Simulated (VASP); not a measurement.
## Ta: single point with PBEsol

The system is Ta.

```
Ta
1.0
     2.86694    0.02150    0.00000
    -1.41485    2.47209    0.00000
     0.00000    0.00000    5.09141
Ta
2
Direct
  0.66667 0.33333 0.75000
  0.33333 0.66667 0.25000
```

This cell differs from its parent crystal: strain +0.0150 x Voigt [0, 0, 0, 0, 0, 1].

```yaml
Program: VASP 6.6.1
Task: single point
Functional: PBEsol
Potentials_or_basis: VASP PAW PBE potentials, release 64 (Ta_pv)
Cutoff: 520 eV
k_mesh: 24 × 24 × 12
Occupations: gaussian, width 0.15 eV
Spin: no spin polarisation
```

| Quantity | Value |
| --- | --- |
| Pressure | 0.1 GPa |
| Largest force | 0.075 eV/Å |
| Band gap on the k mesh | zero (bands 11 and 12 overlap by 2.47 eV) |

Forces in eV/Å, atoms in the order of the input:
```
Ta   0.075  0.000  0.000
Ta  -0.075  0.000  0.000
```

Stress tensor (GPa, compression positive):
```
 0.17 -0.52  0.00
-0.52  0.17  0.00
 0.00  0.00  0.02
```

Levels at points of the mesh, in eV from the Fermi level:
```csv
k point,band 9,band 10,band 11,band 12,band 13,band 14
"(0.00, 0.00, 0.00)",-0.58,0.04,0.42,0.77,1.03,1.37
"(0.50, 0.00, 0.00)",-3.49,-0.45,-0.38,0.47,0.96,5.86
"(0.00, 0.50, 0.00)",-3.49,-0.38,-0.37,0.55,0.84,5.80
"(0.50, 0.50, 0.00)",-3.48,-0.35,-0.32,0.64,0.71,5.74
"(0.00, 0.00, 0.50)",-1.19,-1.19,0.48,0.48,0.81,0.81
"(0.50, 0.00, 0.50)",-2.41,-2.41,1.57,1.57,2.78,2.78
"(0.00, 0.50, 0.50)",-2.40,-2.40,1.64,1.64,2.67,2.67
"(0.50, 0.50, 0.50)",-2.39,-2.39,1.71,1.71,2.56,2.56
```

It took 17 min on 1 thread of AMD EPYC 9R45 96-Core Processor (Zen 5), with other jobs on the host, peak memory 1 GiB.

Caveat: the cell differs from its parent crystal (strain +0.0150 x Voigt [0, 0, 0, 0, 0, 1]); the PAW data sets were made with another functional, which shifts forces and pressure a little; spin-orbit coupling is left out, which moves the levels of the heavy elements.
